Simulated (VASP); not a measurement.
# TiCo3 (Pm-3m) in VASP: notebook

The runs below take TiCo3 through single point, with PBEsol.

All numbers are computed with VASP 6.6.1; they aren't measurements. Logs are shortened: lines on timing, memory, paths and dates and some standing lists are left out, and cuts for length are marked.

## Step 1: The cell of the first run

It takes space group Pm-3m (No. 221, cubic). The conventional cell has a = 3.795 Å, b = 3.795 Å, c = 3.795 Å, α = 90.00°, β = 90.00°, γ = 90.00°. Within 3.5 Å of Ti (site symmetry m-3m) lie 12 Co at 2.68 Å. Within 3.5 Å of Co (site symmetry 4/mmm) lie 4 Ti at 2.68 Å and 8 Co at 2.68 Å.

## Step 2: Single point, PBEsol (13.66 Å³/atom)

INCAR

```
SYSTEM = TiCo3
PREC = Accurate
ENCUT = 520
EDIFF = 1E-6
ISMEAR = -1
SIGMA = 0.05
LREAL = .FALSE.
LASPH = .TRUE.
NELM = 60
ALGO = Normal
ISIF = 2
LWAVE = .FALSE.
LCHARG = .FALSE.
GGA = PS
NBANDS = 28
```

KPOINTS

```
regular mesh
0
G
  10 10 10
  0 0 0
```

POSCAR

```
TiCo3
1.0
    3.7947537506      0.0000000000      0.0000000000
    0.0000000000      3.7947537506      0.0000000000
    0.0000000000      0.0000000000      3.7947537506
Ti Co
1 3
Direct
    0.0000000000      0.0000000000      0.0000000000
    0.0000000000      0.5000000000      0.5000000000
    0.5000000000      0.0000000000      0.5000000000
    0.5000000000      0.5000000000      0.0000000000
```

Potentials or basis: VASP PAW PBE potentials, release 64 (Ti_sv, Co).

The run is started by

```bash
$ cat potpaw_PBE.64/Ti_sv/POTCAR potpaw_PBE.64/Co/POTCAR > POTCAR
$ mpirun -np 1 vasp_std > vasp.out
```

OUTCAR:

```text
SYSTEM = TiCo3
   PREC = Accurate
   ENCUT = 520
   EDIFF = 1E-6
   ISMEAR = -1
   LREAL = .FALSE.
   LASPH = .TRUE.
   NELM = 60
   ISIF = 2
   GGA = PS

 ion  position               nearest neighbor table
   1  0.000  0.000  0.000-   2 2.68   3 2.68   4 2.68   2 2.68   3 2.68   2 2.68   4 2.68   2 2.68
                             3 2.68   4 2.68   3 2.68   4 2.68
   2  0.000  0.500  0.500-   1 2.68   3 2.68   4 2.68   1 2.68   4 2.68   1 2.68   3 2.68   1 2.68
                             3 2.68   4 2.68   4 2.68   3 2.68
   3  0.500  0.000  0.500-   1 2.68   2 2.68   4 2.68   1 2.68   4 2.68   2 2.68   4 2.68   4 2.68
                             1 2.68   2 2.68   1 2.68   2 2.68
   4  0.500  0.500  0.000-   1 2.68   2 2.68   3 2.68   2 2.68   3 2.68   1 2.68   3 2.68   3 2.68
                             1 2.68   2 2.68   2 2.68   1 2.68

  LATTYP: Found a simple cubic cell.
 ALAT       =     3.7947537506

  Lattice vectors:

 A1 = (   3.7947537506,   0.0000000000,   0.0000000000)
 A2 = (   0.0000000000,   3.7947537506,   0.0000000000)
 A3 = (   0.0000000000,   0.0000000000,   3.7947537506)

Analysis of symmetry for initial positions (statically):
=====================================================================
 Subroutine PRICEL returns:
 Original cell was already a primitive cell.

 Routine SETGRP: Setting up the symmetry group for a
 simple cubic supercell.

 Subroutine GETGRP returns: Found 48 space group operations
 (whereof 48 operations were pure point group operations)
 out of a pool of 48 trial point group operations.

The static configuration has the point symmetry O_h .

Analysis of symmetry for dynamics (positions and initial velocities):
=====================================================================
 Subroutine PRICEL returns:
 Original cell was already a primitive cell.

 Routine SETGRP: Setting up the symmetry group for a
 simple cubic supercell.

 Subroutine GETGRP returns: Found 48 space group operations
 (whereof 48 operations were pure point group operations)
 out of a pool of 48 trial point group operations.

The dynamic configuration has the point symmetry O_h .

 Subroutine INISYM returns: Found 48 space group operations
 (whereof 48 operations are pure point group operations),
 and found     1 'primitive' translations

----------------------------------------------------------------------------------------

                                     Primitive cell

  volume of cell :      54.6450

  direct lattice vectors                    reciprocal lattice vectors
     3.794753751  0.000000000  0.000000000     0.263521711  0.000000000  0.000000000
     0.000000000  3.794753751  0.000000000     0.000000000  0.263521711  0.000000000
     0.000000000  0.000000000  3.794753751     0.000000000  0.000000000  0.263521711

  length of vectors
     3.794753751  3.794753751  3.794753751     0.263521711  0.263521711  0.263521711

  position of ions in fractional coordinates (direct lattice)
     0.000000000  0.000000000  0.000000000
     0.000000000  0.500000000  0.500000000
     0.500000000  0.000000000  0.500000000
     0.500000000  0.500000000  0.000000000

  ion indices of the primitive-cell ions
   primitive index   ion index
                 1           1
                 2           2
                 3           3
                 4           4

----------------------------------------------------------------------------------------

 KPOINTS: regular mesh

Automatic generation of k-mesh.
 Grid dimensions read from file:
 generate k-points for:   10   10   10

 Generating k-lattice:

  Cartesian coordinates                     Fractional coordinates (reciprocal lattice)
     0.026352171  0.000000000  0.000000000     0.100000000  0.000000000  0.000000000
     0.000000000  0.026352171  0.000000000     0.000000000  0.100000000  0.000000000
     0.000000000  0.000000000  0.026352171     0.000000000  0.000000000  0.100000000

  Length of vectors
     0.026352171  0.026352171  0.026352171

  Shift w.r.t. Gamma in fractional coordinates (k-lattice)
     0.000000000  0.000000000  0.000000000

 Subroutine IBZKPT returns following result:
 ===========================================

 Found     56 irreducible k-points:

 Following reciprocal coordinates:
            Coordinates               Weight
  0.000000  0.000000  0.000000      1.000000
  0.100000  0.000000  0.000000      6.000000
  0.200000  0.000000  0.000000      6.000000
  0.300000  0.000000  0.000000      6.000000
  0.400000  0.000000  0.000000      6.000000
  0.500000  0.000000  0.000000      3.000000
[... 16 lines left out ...]
  0.200000  0.100000  0.100000     24.000000
  0.300000  0.100000  0.100000     24.000000
 [... further k-points ...]
   k-points           NKPTS =     56   k-points in BZ     NKDIM =     56   number of bands    NBANDS=     28
   number of dos      NEDOS =    301   number of ions     NIONS =      4
   total plane-waves  NPLWV =  21952
   dimension x,y,z NGX =    28 NGY =   28 NGZ =   28
   dimension x,y,z NGXF=    56 NGYF=   56 NGZF=   56
   ions per type =               1   3
   NGX,Y,Z   is equivalent  to a cutoff of  12.27, 12.27, 12.27 a.u.
   NGXF,Y,Z  is equivalent  to a cutoff of  24.53, 24.53, 24.53 a.u.
 SYSTEM =  TiCo3
   PREC   = accura    normal or accurate (medium, high low for compatibility)
   ISTART =      0    job   : 0-new  1-cont  2-samecut
   ICHARG =      2    charge: 1-file 2-atom 10-const
   ISPIN  =      1    spin polarized calculation?
   LNONCOLLINEAR =      F non collinear calculations
   LSORBIT =      F    spin-orbit coupling
   LASPH  =      T    aspherical Exc in radial PAW
   ENCUT  =  520.0 eV  38.22 Ry    6.18 a.u.   7.06  7.06  7.06*2*pi/ulx,y,z
   NELM   =     60;   NELMIN=  2; NELMDL= -5     # of ELM steps
   EDIFF  = 0.1E-05   stopping-criterion for ELM
   LREAL  =      F    real-space projection
   EDIFFG = 0.1E-04   stopping-criterion for IOM
   NSW    =      0    number of steps for IOM
   IBRION =     -1    ionic relax: 0-MD 1-quasi-New 2-CG
   NFREE  =      0    steps in history (QN), initial steepest desc. (CG)
   ISIF   =      2    stress and relaxation
   ISYM   =      2    0-nonsym 1-usesym 2-fastsym
   POTIM  = 0.5000    time-step for ionic-motion
   TEBEG  =    0.0;   TEEND  =   0.0 temperature during run
   PSTRESS=    0.0 pullay stress
   NELECT =      39.0000    total number of electrons
   NUPDOWN=      -1.0000    fix difference up-down
   EMIN   =  10.00;   EMAX   =-10.00  energy-range for DOS
   EFERMI =   0.00;   METHOD = LEGACY
   ISMEAR =    -1;   SIGMA  =   0.05  broadening in eV -4-tet -1-fermi 0-gaus
   EFERMI_NEDOS =   21; number of points for ismear=-14 and -15
   IALGO  =     38    algorithm
   IMIX   =      4    mixing-type and parameters
     AMIX     =   0.40;   BMIX     =  1.00
     AMIX_MAG =   1.60;   BMIX_MAG =  1.00
  volume/ion in A,a.u.               =      13.66        92.19
  Fermi-wavevector in a.u.,A,eV,Ry     =   1.463006  2.764680 29.121726  2.140386
  Thomas-Fermi vector in A             =   2.579152
   LORBIT       =      0    0 simple, 1 ext, 2 COOP (PROOUT), +10 PAW based schemes
   GGA     = PS    functional components
   LHFCALC =     F    Hartree Fock is set to
   AEXX    =    0.0000 exact exchange contribution
   IVDW    =     0    specifies the selected vdW correction
   LEPSILON=     F    determine dielectric tensor
   LRPA    =     F    only Hartree local field effects (RPA)
 non-spin polarized calculation
  energy-cutoff  :      520.00
  volume of cell :       54.65
 maximum number of plane-waves:      1492
   NGX = 15   NGY = 15   NGZ = 15

 number of electron      39.0000006 magnetization

 Free energy of the ion-electron system (eV)
  ---------------------------------------------------
  ext. energy  EPLUGINS =         0.00000000
  ---------------------------------------------------
  free energy    TOTEN  =       -31.38420074 eV

  energy without entropy =      -31.32140580  energy(sigma->0) =      -31.35280327

 E-fermi :   7.8179     XC(G=0): -12.4418

 val. band max:        7.8118493019   @ k =   0.5000   0.1000   0.0000
 cond. band min:       7.8238206653   @ k =   0.4000   0.3000   0.0000
 fundamental gap:      0.0119713634
 Fermi energy:         7.8179015731

 k-point     1 :       0.0000    0.0000    0.0000
  band No.  band energies     occupation
      1     -48.8251      2.00000
      2     -25.1364      2.00000
      3     -25.1364      2.00000
      4     -25.1364      2.00000
      5       0.6600      2.00000
      6       4.4729      2.00000
[... 20 lines left out ...]
     27      10.6831      0.00000
     28      10.6831      0.00000

 k-point     2 :       0.1000    0.0000    0.0000
  band No.  band energies     occupation
      1     -48.8249      2.00000
      2     -25.1392      2.00000
      3     -25.1365      2.00000
      4     -25.1365      2.00000
      5       0.7765      2.00000
      6       4.5027      2.00000
[... 20 lines left out ...]
     27      11.4222      0.00000
     28      11.4222      0.00000

 k-point     3 :       0.2000    0.0000    0.0000
  band No.  band energies     occupation
      1     -48.8245      2.00000
      2     -25.1464      2.00000
      3     -25.1366      2.00000
      4     -25.1366      2.00000
      5       1.1202      2.00000
      6       4.5367      2.00000
[... 20 lines left out ...]
     27      12.3668      0.00000
     28      12.3668      0.00000

 k-point     4 :       0.3000    0.0000    0.0000
  band No.  band energies     occupation
      1     -48.8240      2.00000
      2     -25.1553      2.00000
      3     -25.1367      2.00000
      4     -25.1367      2.00000
      5       1.6722      2.00000
      6       4.4159      2.00000
[... 578 lines left out ...]
     27      11.3581      0.00000
     28      11.7192      0.00000

 k-point    23 :       0.2000    0.1000    0.1000
  band No.  band energies     occupation
      1     -48.8243      2.00000
      2     -25.1463      2.00000
      3     -25.1394      2.00000
      4     -25.1387      2.00000
      5       1.3426      2.00000
      6       4.6732      2.00000
[... 20 lines left out ...]
     27      12.1744      0.00000
     28      12.2790      0.00000

 k-point    24 :       0.3000    0.1000    0.1000
  band No.  band energies     occupation
      1     -48.8238      2.00000
      2     -25.1548      2.00000
      3     -25.1395      2.00000
      4     -25.1387      2.00000
      5       1.8825      2.00000
      6       4.5668      2.00000
[... 20 lines left out ...]
     27      13.0756      0.00000
     28      13.0816      0.00000

 [... further k-points ...]

------------------------ aborting loop because EDIFF is reached ----------------------------------------

  FORCE on cell =-STRESS in cart. coord.  units (eV):
  Direction    XX          YY          ZZ          XY          YZ          ZX
  --------------------------------------------------------------------------------------
  -------------------------------------------------------------------------------------
  Total      -10.9906221    -10.9906221    -10.9906221     -0.0000000     -0.0000000      0.0000000
  in kB     -322.2419397   -322.2419397   -322.2419397     -0.0000000     -0.0000000      0.0000000
  external PRESSURE =    -322.2419397 kB  Pullay stress =       0.0000000 kB

 VOLUME and BASIS-vectors are now :
 -----------------------------------------------------------------------------
  energy-cutoff  :      520.00
  volume of cell :       54.65
      direct lattice vectors                 reciprocal lattice vectors
     3.794753751  0.000000000  0.000000000     0.263521711  0.000000000  0.000000000
     0.000000000  3.794753751  0.000000000     0.000000000  0.263521711  0.000000000
     0.000000000  0.000000000  3.794753751     0.000000000  0.000000000  0.263521711

 POSITION                                       TOTAL-FORCE (eV/Angst)
 -----------------------------------------------------------------------------------
      0.00000      0.00000      0.00000         0.000000      0.000000      0.000000
      0.00000      1.89738      1.89738         0.000000      0.000000      0.000000
      1.89738      0.00000      1.89738         0.000000      0.000000      0.000000
      1.89738      1.89738      0.00000         0.000000      0.000000      0.000000
 -----------------------------------------------------------------------------------
    total drift:                                0.000000      0.000000      0.000000

  FREE ENERGIE OF THE ION-ELECTRON SYSTEM (eV)
  ---------------------------------------------------
  free  energy   TOTEN  =       -31.3842007374 eV

  energy  without entropy=      -31.3214057977  energy(sigma->0) =      -31.35280327
```

Run time: 98 s. Hardware: 1 thread of Intel Xeon 8259CL, shared host; peak memory 0.21 GiB.

What came out:

- Free energy: -31.3842 eV
- Pressure: -32.2 GPa
- Band gap on the k mesh: zero (an odd number of electrons rules out a gap without spin polarisation)

Caveat: the cell stands under tension; the PAW data sets were made with another functional, which shifts forces and pressure a little; the run has no spin polarisation.

(Part 1 of 2 ends here.)
